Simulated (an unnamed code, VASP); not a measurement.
## Si in VASP and in the unnamed code

POSCAR

```
Si
1.0
    0.0421007465      2.7487595694      2.7487595694
    2.7487595694      0.0421007465      2.7487595694
    2.7487595694      2.7487595694      0.0421007465
Si
2
Direct
    0.0009615957      0.0009615957      0.0009615957
    0.2490384043      0.2490384043      0.2490384043
```

Contents of INCAR.step1:

```
SYSTEM = Si
PREC     = Accurate       ! precision mode
ENCUT    = 520            ! plane-wave cutoff, eV
EDIFF    = 1E-5           ! SCF threshold, eV
ISMEAR   = 0              ! smearing method
SIGMA    = 0.01           ! smearing width, eV
LREAL    = .False.        ! projectors in reciprocal space
LASPH    = .True.         ! aspherical terms in the spheres
NELM     = 100            ! most SCF steps
ALGO     = Normal         ! electronic algorithm
ISIF     = 2              ! what is computed and relaxed
LWAVE    = .True.         ! write WAVECAR
LCHARG   = .False.        ! write CHGCAR
NBANDS   = 11             ! bands
GGA      = PE             ! functional
KPAR     = 2
```

INCAR.step2

```
SYSTEM = Si
PREC     = Accurate       ! precision mode
ENCUT    = 520            ! plane-wave cutoff, eV
EDIFF    = 1E-7           ! SCF threshold, eV
ISMEAR   = 0              ! smearing method
SIGMA    = 0.01           ! smearing width, eV
LREAL    = .False.        ! projectors in reciprocal space
LASPH    = .True.         ! aspherical terms in the spheres
NELM     = 100            ! most SCF steps
ALGO     = Normal         ! electronic algorithm
ISIF     = 2              ! what is computed and relaxed
LWAVE    = .False.        ! write WAVECAR
LCHARG   = .False.        ! write CHGCAR
GGA      = PE             ! functional
LHFCALC  = .True.         ! exact exchange
HFSCREEN = 0.2079         ! screening, 1/A
PRECFOCK = Normal       
NBANDS   = 11             ! bands
ISTART   = 1            
KPAR     = 2
```

Contents of KPOINTS:

```
regular mesh
0
Gamma
  8 8 8
  0 0 0
```

Input for the unnamed code:

```yaml
crystal:
  lattice:
    - [0.0421007465, 2.7487595694, 2.7487595694]
    - [2.7487595694, 0.0421007465, 2.7487595694]
    - [2.7487595694, 2.7487595694, 0.0421007465]
  atoms:
    - { symbol: Si, position: [0.0009615957, 0.0009615957, 0.0009615957] }
    - { symbol: Si, position: [0.2490384043, 0.2490384043, 0.2490384043] }
scf:
  occupations: { method: gaussian, width: 0.01 }
  n_extra_bands: 6
output:
  eigenvalues: true
  eigenstates:
    kpoints:
      - [0, 0, 0]
      - [0.38, 0, 0.38]
      - [0.4, 0, 0.4]
      - [0.42, 0, 0.42]
      - [0.44, 0, 0.44]
      - [0.46, 0, 0.46]
      - [0.5, 0.5, 0.5]
      - [0.5, 0, 0]
    e_range: [-3, 3]
hamiltonian:
  xc: hse06
kpoints:
  mp_grid: { grid: [8, 8, 8] }
```

Alike in both runs: task single point; functional HSE06; k mesh 8 × 8 × 8; occupations gaussian, width 0.01 eV; no spin polarisation.

|  | VASP | unnamed code |
| --- | --- | --- |
| version | VASP 6.6.1 | unnamed code |
| potentials or method | VASP PAW PBE potentials, release 64 (Si) | scalar-relativistic, plane waves, PAW |
| plane-wave cutoff (eV) | 520 | 420 |
| valence electrons in the cell | 8 | 8 |

```csv
,VASP,unnamed code,unnamed code less VASP
gap on the k mesh at the Fermi level (eV),1.12,1.11,-0.011
least direct gap on the mesh (eV),2.98,2.97,-0.010
```

How long it took:

|  | VASP | unnamed code |
| --- | --- | --- |
| wall time | not given | 76 s |
| run on | 2 cores (one MPI rank each) | 4 threads |
| processor | Intel Xeon Platinum 8259CL (Skylake/Cascade Lake) | Arm Neoverse N1 |
| launch command | `mpirun -np 2 vasp_std > vasp.out` | `dft run input.yaml --threads 4 --pin off --max-ram 8192MiB --backend cpu --events-out ev --progress --plain --runs-dir out` |

Each run was timed once on a shared host, so it is rough. A time includes anything else that the run computed. The unnamed code was a development build.
